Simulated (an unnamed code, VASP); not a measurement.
# GaBSb2: VASP beside the unnamed code

```
B Ga Sb
1.0
     2.01052    1.16078    6.66085
    -2.01052    1.16078    6.66085
     0.00000   -2.32155    6.66085
B Ga Sb
1 1 2
Direct
  0.99903 0.99903 0.99903
  0.49892 0.49892 0.49892
  0.36736 0.36736 0.36736
  0.88469 0.88469 0.88469
```

Alike in both runs: task single point; functional PBE; k mesh 6 × 6 × 6; occupations gaussian, width 0.001 eV; no spin polarisation.

|  | VASP | unnamed code |
| --- | --- | --- |
| version | VASP 6.6.1 | unnamed code |
| potentials or method | VASP PAW PBE potentials, release 64 (B, Ga_d, Sb) | plane waves |
| plane-wave cutoff (eV) | 500 | 420 |
| valence electrons in the cell | 26 | 46 |

```csv
,VASP,unnamed code,unnamed code less VASP
pressure (GPa),1.9,1.7,-0.14
"traceless stress, the component that is largest in VASP (GPa)",0.13,0.07,-0.059
rms of the force components (eV/Å),0.082,0.086,+0.0037
```

Atom by atom the forces differ by 0.013 eV/Å (rms over components). With one functional, cell and mesh, what is left measures potentials, basis and numerics. VASP's potentials hold 26 valence electrons a cell and the unnamed code's 46, so a difference there can come from the potentials and not from the codes.

Neither program's run includes spin-orbit coupling.

Time and hardware:

|  | VASP | unnamed code |
| --- | --- | --- |
| wall time | not given | 5.6 s |
| run on | 1 core | 4 threads |
| processor | Intel Xeon Platinum 8488C (Sapphire Rapids) | Arm Neoverse N1 |
| launch command | `mpirun -np 1 vasp_std > vasp.out` | `dft run input.yaml --threads 4 --pin off --max-ram 3686MiB --backend cpu --events-out ev --progress --plain --runs-dir out` |

Each run was timed once on a host shared with other jobs, which can slow it. A run may also have computed things that aren't shown. The unnamed code was a development build.
